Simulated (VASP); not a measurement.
A run of VASP 6.6.1 is set up as follows.

File INCAR:

```
SYSTEM = CdTeH2
PREC = Accurate
ENCUT = 400
EDIFF = 1E-6
ISMEAR = 0
SIGMA = 0.05
LREAL = .FALSE.
LASPH = .TRUE.
NELM = 120
ALGO = Normal
ISIF = 2
LWAVE = .FALSE.
LCHARG = .FALSE.
LDIPOL = .TRUE.
IDIPOL = 3
DIPOL = 0.5 0.5 0.284
GGA = PE
IVDW = 12
NBANDS = 18
GGA_COMPAT = .FALSE.
NELMDL = -8
```

KPOINTS

```
regular mesh
0
G
  6 6 1
  0 0 0
```

POSCAR

```
CdTeH2
1.0
    4.6795477151      0.0000000000      0.0000000000
   -2.3397738575      4.0526071995      0.0000000000
    0.0000000000      0.0000000000     18.5299487853
Cd Te H
1 1 2
Direct
    0.3333333333      0.6666666667      0.2444663414
    0.6666666667      0.3333333333      0.2158667596
   -0.0728543344      0.0728543344      0.3378287149
    0.0728543344     -0.0728543344      0.3378287149
```

Potentials or basis: VASP PAW PBE potentials, release 64 (Cd, Te, H).

Launch:

```bash
$ cat potpaw_PBE.64/Cd/POTCAR potpaw_PBE.64/Te/POTCAR potpaw_PBE.64/H/POTCAR > POTCAR
$ mpirun -np 1 vasp_std > vasp.out
```

Q: Predict the band gap on the k mesh.

A: 1.47 eV.

Q: Estimate the dispersion energy per atom.

A: -0.118 eV.

Q: Estimate the largest force.

A: 4.246 eV/Å.

Forces on the atoms (eV/Å):
```
Cd   0.002 -0.001  0.011
Te   0.098 -0.057 -0.079
H    3.577 -2.065  0.012
H   -3.677  2.123  0.056
```

Caveat: spin-orbit coupling is left out, which moves the levels of the heavy elements.

The PBE+D3(BJ) single point behind this (4 atoms in its input) took 81 s on one MPI rank of Intel Xeon Platinum 8488C (Sapphire Rapids). The host was shared with other jobs, which can slow a run.
